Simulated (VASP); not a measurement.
# Fe (Fmmm) in VASP: electric field gradients with PBE

Aim: the electric field gradients of Fe with PBE.

Program: VASP 6.6.1. These are calculated values, not measurements. Logs are shortened: lines on timing, memory, paths and dates and some standing lists are left out, and cuts for length are marked.

**1. The cell of the first run**

Symmetry: Fmmm, No. 69, orthorhombic system. Conventional cell: a = 2.997 Å, b = 3.883 Å, c = 4.009 Å, α = 90.00°, β = 90.00°, γ = 90.00°. Within 3.2 Å of Fe (site symmetry mmm) lie 14 Fe at 2.45 to 3.00 Å.

**2. Electric field gradients, PBE, collinear spin, ferromagnetic start (zz strain of +2 %)**

INCAR

```
SYSTEM = Fe
  PREC = Accurate
  ENCUT = 520
  EDIFF = 1E-8
  ISMEAR = -1
  SIGMA = 0.05
  LREAL = .FALSE.
  LASPH = .TRUE.
  NELM = 200
  ALGO = Normal
  ISIF = 2
  LWAVE = .FALSE.
  LCHARG = .FALSE.
  ISPIN = 2
  MAGMOM = 3
  LORBIT = 11
  LMAXMIX = 4
  GGA = PE
  LEFG = .TRUE.
  NBANDS = 14
  GGA_COMPAT = .FALSE.
```

KPOINTS

```
Automatic mesh
0
G
  16 16 16
  0 0 0
```

POSCAR

```
Fe
1.0
    0.0000000000      1.9417396906      2.0044072656
    1.4984397099      0.0000000000      2.0044072656
    1.4984397099      1.9417396906      0.0000000000
Fe
1
Direct
    0.0000000000      0.0000000000      0.0000000000
```

Potentials or basis: VASP PAW PBE potentials, release 64 (Fe).

Run with:

```bash
$ cat potpaw_PBE.64/Fe/POTCAR > POTCAR
$ mpirun -np 1 vasp_std > vasp.out
```

OUTCAR:

```text
SYSTEM = Fe
   PREC = Accurate
   ENCUT = 520
   EDIFF = 1E-8
   ISMEAR = -1
   LREAL = .FALSE.
   LASPH = .TRUE.
   NELM = 200
   ISIF = 2
   ISPIN = 2
   LORBIT = 11
   GGA = PE

 ion  position               nearest neighbor table
   1  0.000  0.000  0.000-

  LATTYP: Found a face centered orthorhombic cell.
 ALAT       =     2.9968794198
 B/A-ratio  =     1.2958410524
 C/A-ratio  =     1.3376629386

  Lattice vectors:

 A1 = (   0.0000000000,   1.9417396906,   2.0044072656)
 A2 = (   1.4984397099,   0.0000000000,   2.0044072656)
 A3 = (   1.4984397099,   1.9417396906,   0.0000000000)

Analysis of symmetry for initial positions (statically):
=====================================================================
 Subroutine PRICEL returns:
 Original cell was already a primitive cell.

 Routine SETGRP: Setting up the symmetry group for a
 face centered orthorhombic supercell.

 Subroutine GETGRP returns: Found  8 space group operations
 (whereof  8 operations were pure point group operations)
 out of a pool of  8 trial point group operations.

The static configuration has the point symmetry D_2h.

Analysis of symmetry for dynamics (positions and initial velocities):
=====================================================================
 Subroutine PRICEL returns:
 Original cell was already a primitive cell.

 Routine SETGRP: Setting up the symmetry group for a
 face centered orthorhombic supercell.

 Subroutine GETGRP returns: Found  8 space group operations
 (whereof  8 operations were pure point group operations)
 out of a pool of  8 trial point group operations.

The dynamic configuration has the point symmetry D_2h.

Analysis of structural, dynamic, and magnetic symmetry:
=====================================================================
 Subroutine PRICEL returns:
 Original cell was already a primitive cell.

 Routine SETGRP: Setting up the symmetry group for a
 face centered orthorhombic supercell.

 Subroutine GETGRP returns: Found  8 space group operations
 (whereof  8 operations were pure point group operations)
 out of a pool of  8 trial point group operations.

The overall configuration has the point symmetry D_2h.

 Subroutine INISYM returns: Found  8 space group operations
 (whereof  8 operations are pure point group operations),
 and found     1 'primitive' translations

----------------------------------------------------------------------------------------

                                     Primitive cell

  volume of cell :      11.6640

  direct lattice vectors                    reciprocal lattice vectors
     0.000000000  1.941739691  2.004407266    -0.333680426  0.257501045  0.249450303
     1.498439710  0.000000000  2.004407266     0.333680426 -0.257501045  0.249450303
     1.498439710  1.941739691  0.000000000     0.333680426  0.257501045 -0.249450303

  length of vectors
     2.790699108  2.502592666  2.452687218     0.489770220  0.489770220  0.489770220

  position of ions in fractional coordinates (direct lattice)
     0.000000000  0.000000000  0.000000000

  ion indices of the primitive-cell ions
   primitive index   ion index
                 1           1

----------------------------------------------------------------------------------------

 KPOINTS: Automatic mesh

Automatic generation of k-mesh.
 Grid dimensions read from file:
 generate k-points for:   16   16   16

 Generating k-lattice:

  Cartesian coordinates                     Fractional coordinates (reciprocal lattice)
    -0.020855027  0.016093815  0.015590644     0.062500000  0.000000000  0.000000000
     0.020855027 -0.016093815  0.015590644     0.000000000  0.062500000  0.000000000
     0.020855027  0.016093815 -0.015590644    -0.000000000 -0.000000000  0.062500000

  Length of vectors
     0.030610639  0.030610639  0.030610639

  Shift w.r.t. Gamma in fractional coordinates (k-lattice)
     0.000000000  0.000000000  0.000000000

 Subroutine IBZKPT returns following result:
 ===========================================

 Found    621 irreducible k-points:
[... 63 lines left out ...]
   IALGO  =     38    algorithm
   IMIX   =      4    mixing-type and parameters
     AMIX     =   0.40;   BMIX     =  1.00
     AMIX_MAG =   1.60;   BMIX_MAG =  1.00
  volume/ion in A,a.u.               =      11.66        78.71
  Fermi-wavevector in a.u.,A,eV,Ry     =   1.443741  2.728276 28.359837  2.084389
  Thomas-Fermi vector in A             =   2.562115
   LORBIT       =     11    0 simple, 1 ext, 2 COOP (PROOUT), +10 PAW based schemes
   GGA     = PE    functional components
   LHFCALC =     F    Hartree Fock is set to
   AEXX    =    0.0000 exact exchange contribution
   IVDW    =     0    specifies the selected vdW correction
   LEPSILON=     F    determine dielectric tensor
   LRPA    =     F    only Hartree local field effects (RPA)
 spin polarized calculation
  energy-cutoff  :      520.00
  volume of cell :       11.66
 maximum number of plane-waves:       337
 NGX is ok and might be reduce to    24

 number of electron       7.9999996 magnetization       2.2690468

 Free energy of the ion-electron system (eV)
  ---------------------------------------------------
  ext. energy  EPLUGINS =         0.00000000
  ---------------------------------------------------
  free energy    TOTEN  =        -8.22522701 eV

  energy without entropy =       -8.21631450  energy(sigma->0) =       -8.22077075

 E-fermi :   5.5574     XC(G=0): -12.9648

 val. band max:        5.5572265000   @ k =  -0.1875   0.4375   0.2500
 cond. band min:       5.5579069803   @ k =  -0.3750   0.1875   0.3750
 fundamental gap:      0.0006804803
 Fermi energy:         5.5574234931

 spin component 1

 k-point     1 :       0.0000    0.0000    0.0000
  band No.  band energies     occupation
      1      -2.7263      1.00000
      2       3.0909      1.00000
      3       3.3177      1.00000
      4       3.5078      1.00000
      5       4.2699      1.00000
      6       4.6074      1.00000
      7      29.3770      0.00000
      8      30.4062      0.00000
      9      31.0974      0.00000
     10      34.8116      0.00000
     11      35.6111      0.00000
     12      36.1216      0.00000
     13      36.5449      0.00000
     14      36.7744      0.00000
[... 379 lines left out ...]
      3       3.2638      1.00000
      4       3.6452      1.00000
      5       4.1733      1.00000
      6       4.5655      1.00000
      7      27.3731      0.00000
      8      29.0477      0.00000
      9      30.3540      0.00000
     10      33.8412      0.00000
     11      34.3752      0.00000
     12      35.4911      0.00000
     13      36.1878      0.00000
     14      37.8442      0.00000

 [... further k-points ...]

 spin component 2

 k-point     1 :       0.0000    0.0000    0.0000
  band No.  band energies     occupation
      1      -2.5512      1.00000
      2       4.9512      0.99999
      3       5.3385      0.98762
      4       5.6307      0.18774
      5       6.9651      0.00000
      6       7.5036      0.00000
      7      29.0943      0.00000
      8      30.1594      0.00000
      9      30.9472      0.00000
     10      35.1369      0.00000
     11      35.6801      0.00000
     12      37.1987      0.00000
     13      37.2188      0.00000
     14      37.4260      0.00000
[... 379 lines left out ...]
      3       5.2663      0.99705
      4       5.7573      0.01802
      5       6.8287      0.00000
      6       7.4540      0.00000
      7      27.4634      0.00000
      8      29.2161      0.00000
      9      30.1682      0.00000
     10      34.2646      0.00000
     11      34.9590      0.00000
     12      36.1157      0.00000
     13      36.4989      0.00000
     14      38.5940      0.00000

 [... further k-points ...]

------------------------ aborting loop because EDIFF is reached ----------------------------------------

  FORCE on cell =-STRESS in cart. coord.  units (eV):
  Direction    XX          YY          ZZ          XY          YZ          ZX
  --------------------------------------------------------------------------------------
  -------------------------------------------------------------------------------------
  Total       -0.5874806      0.0465083     -0.2587970     -0.0000000      0.0000000      0.0000000
  in kB      -80.6970944      6.3884454    -35.5486856     -0.0000000      0.0000000      0.0000000
  external PRESSURE =     -36.6191115 kB  Pullay stress =       0.0000000 kB

 VOLUME and BASIS-vectors are now :
 -----------------------------------------------------------------------------
  energy-cutoff  :      520.00
  volume of cell :       11.66
      direct lattice vectors                 reciprocal lattice vectors
     0.000000000  1.941739691  2.004407266    -0.333680426  0.257501045  0.249450303
     1.498439710  0.000000000  2.004407266     0.333680426 -0.257501045  0.249450303
     1.498439710  1.941739691  0.000000000     0.333680426  0.257501045 -0.249450303

 POSITION                                       TOTAL-FORCE (eV/Angst)
 -----------------------------------------------------------------------------------
      0.00000      0.00000      0.00000         0.000000     -0.000000      0.000000
 -----------------------------------------------------------------------------------
    total drift:                               -0.000000     -0.000000     -0.000000

  FREE ENERGIE OF THE ION-ELECTRON SYSTEM (eV)
  ---------------------------------------------------
  free  energy   TOTEN  =        -8.2252270099 eV

  energy  without entropy=       -8.2163144987  energy(sigma->0) =       -8.22077075

 Electric field gradients (V/A^2)
---------------------------------------------------------------------
 ion       V_xx      V_yy      V_zz      V_xy      V_xz      V_yz
---------------------------------------------------------------------
   1       5.345    -2.459    -2.887     0.003    -0.004    -0.000
---------------------------------------------------------------------

 Electric field gradients after diagonalization (V/A^2)
 (convention: |V_zz| > |V_xx| > |V_yy|)
----------------------------------------------------------------------
 ion       V_xx      V_yy      V_zz     asymmetry (V_yy - V_xx)/ V_zz
----------------------------------------------------------------------
   1      -2.887    -2.459     5.345       0.080
----------------------------------------------------------------------

           NMR quadrupolar parameters

 Cq : quadrupolar parameter    Cq=e*Q*V_zz/h
 eta: asymmetry parameters     (V_yy - V_xx)/ V_zz
 Q  : nuclear electric quadrupole moment in mb (millibarn)
----------------------------------------------------------------------
 ion       Cq(MHz)       eta       Q (mb)
----------------------------------------------------------------------
   1       0.013       0.080       1.000
----------------------------------------------------------------------

 total charge

# of ion       s       p       d       tot
------------------------------------------
    1        0.477   0.517   6.222   7.217

 magnetization (x)

# of ion       s       p       d       tot
------------------------------------------
    1       -0.013  -0.053   2.335   2.269
```

Wall time 7.3 min (1 thread of Oxide Virtual Turin-like, shared host); peak memory 0.22 GiB.

What came out:

```
Free energy                                           : -8.2252 eV
Pressure                                              : -3.7 GPa
Net moment                                            : 2.27 μB per cell
Site moments                                          : Fe +2.27 μB
Largest electric field gradient by atom               : Fe +5.3 V/Å²
Valence electrons inside the program's atomic spheres : Fe 7.22
```

Stress tensor (GPa, compression positive):
```
-8.07  0.00  0.00
 0.00  0.64  0.00
 0.00  0.00 -3.55
```

Electric field gradients, principal values (V/Å²):
```
atom   least  middle  greatest (by size)
1 Fe  -2.459  -2.887               5.345
```

Caveat: the cell differs from its parent crystal (zz strain of +2 %); the stress differs along the axes, from -8 to 1 GPa; without QUAD_EFG the Cq values of the log hold for a quadrupole moment of 1 mb, not for the nuclei.
